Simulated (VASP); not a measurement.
# HC32: single point with PBEsol

HC32, a slab with vacuum:

```xyz
33
Lattice="9.8640 0.0000 0.0000 -4.9320 8.5425 0.0000 0.0000 0.0000 12.0000" Properties=species:S:1:pos:R:3 pbc="T T T"
C     0.0079    0.0023    0.9788
C     1.2331    0.7097    1.0126
C    -1.2303    2.1347    0.9331
C    -0.0002    2.8504    0.9311
C    -2.4615    4.2716    0.9145
C    -1.2303    4.9824    0.9042
C    -3.6965    6.4063    0.9331
C    -2.4616    7.1137    0.9311
C     2.4757   -0.0069    1.0006
C     3.7017    0.6779    1.0723
C     1.2339    2.1441    1.0007
C     2.4399    2.8635    1.0726
C     0.0010    4.2715    0.9146
C     1.2311    4.9831    0.9311
C    -1.2303    6.4041    0.9145
C     0.0010    7.1137    0.9310
C     4.9277   -0.0069    1.0006
C     6.1703    0.7097    1.0126
C     3.7017    2.1349    1.4068
C     4.9636    2.8635    1.0722
C     2.4599    4.2676    1.0007
C     3.7017    4.9854    1.0126
C     1.2359    6.4063    0.9330
C     2.4656    7.1162    0.9659
C     7.3956    0.0023    0.9788
C     8.6337    0.7148    0.9659
C     6.1696    2.1441    1.0006
C     7.4036    2.8504    0.9310
C     4.9436    4.2676    1.0005
C     6.1723    4.9831    0.9311
C     3.7017    6.4002    0.9788
C     4.9378    7.1163    0.9659
H     3.7020    2.1349    2.5372
```

```yaml
Program: VASP 6.6.1
Task: single point
Functional: PBEsol
Potentials_or_basis: VASP PAW PBE potentials, release 64 (C, H)
Cutoff: 520 eV
k_mesh: 2 × 2 × 1
Occupations: gaussian, width 0.05 eV
Spin: collinear spin
Dipole_correction: no
Further_INCAR_settings: LREAL = Auto; ALGO = Normal; EDIFF = 1e-06; NBANDS = 90
```

The largest force is 0.045 eV/Å. The band gap on the k mesh is 0.29 eV. The net moment is 1.00 μB per cell and the site moments are C -0.02, +0.06, -0.01, +0.02, +0.04, +0.08, +0.05 (each value once); H +0.04 μB. The valence electrons inside the program's atomic spheres are C 2.64, 2.63, 2.65, 2.62 (each value once); H 0.64.

Forces on the atoms (eV/Å):
```
C   -0.002  0.000  0.001
C    0.003  0.000  0.005
C    0.003  0.001  0.000
C   -0.002 -0.004 -0.004
C    0.004  0.000 -0.005
C   -0.002  0.000 -0.001
C    0.004 -0.001 -0.001
C   -0.009  0.003 -0.005
C   -0.007  0.000  0.000
C    0.002  0.006 -0.004
C   -0.001 -0.005  0.000
C    0.009 -0.004 -0.005
C    0.000  0.002 -0.010
C    0.002  0.004 -0.004
C    0.003 -0.003 -0.006
C    0.000  0.002 -0.003
C    0.006  0.002  0.000
C    0.000 -0.001  0.004
C    0.002  0.000 -0.017
C   -0.004 -0.003 -0.004
C    0.003  0.004  0.000
C    0.002 -0.002  0.004
C    0.001 -0.001  0.000
C    0.002  0.002  0.001
C    0.001 -0.002  0.005
C   -0.002 -0.004  0.003
C    0.001 -0.005  0.001
C   -0.002  0.000 -0.003
C   -0.002  0.008  0.000
C   -0.007  0.003 -0.003
C    0.000 -0.002  0.004
C   -0.006  0.001  0.001
H   -0.001  0.000  0.045
```

Levels at points of the mesh, in eV from the valence-band top:
Spin up:
| k point | band 63 | band 64 | band 65 | band 66 | band 67 | band 68 |
| --- | --- | --- | --- | --- | --- | --- |
| (0.00, 0.00, 0.00) | -2.29 | -2.29 | -0.01 | 1.70 | 1.70 | 2.10 |
| (0.50, 0.00, 0.00) | -1.45 | -0.99 | 0.00 | 1.01 | 1.46 | 2.26 |
| (0.00, 0.50, 0.00) | -1.45 | -0.99 | 0.00 | 1.01 | 1.46 | 2.26 |
| (0.50, 0.50, 0.00) | -1.45 | -0.99 | 0.00 | 1.01 | 1.46 | 2.26 |
Spin down:
```csv
k point,band 61,band 62,band 63,band 64,band 65,band 66,band 67,band 68
"(0.00, 0.00, 0.00)",-2.53,-2.36,-2.22,-2.22,0.32,1.77,1.77,2.18
"(0.50, 0.00, 0.00)",-2.44,-2.41,-1.33,-0.91,0.29,1.08,1.58,2.32
"(0.00, 0.50, 0.00)",-2.44,-2.41,-1.33,-0.91,0.29,1.08,1.58,2.32
"(0.50, 0.50, 0.00)",-2.44,-2.41,-1.33,-0.91,0.29,1.08,1.58,2.32
```

Run time: 13 min on 4 MPI ranks on Oxide Virtual Turin-like Processor, with other jobs on the host, peak memory 0.53 GiB a rank.

Caveat: there is no dipole correction, which matters where the two faces differ; the PAW data sets were made with another functional, which shifts forces and pressure a little.
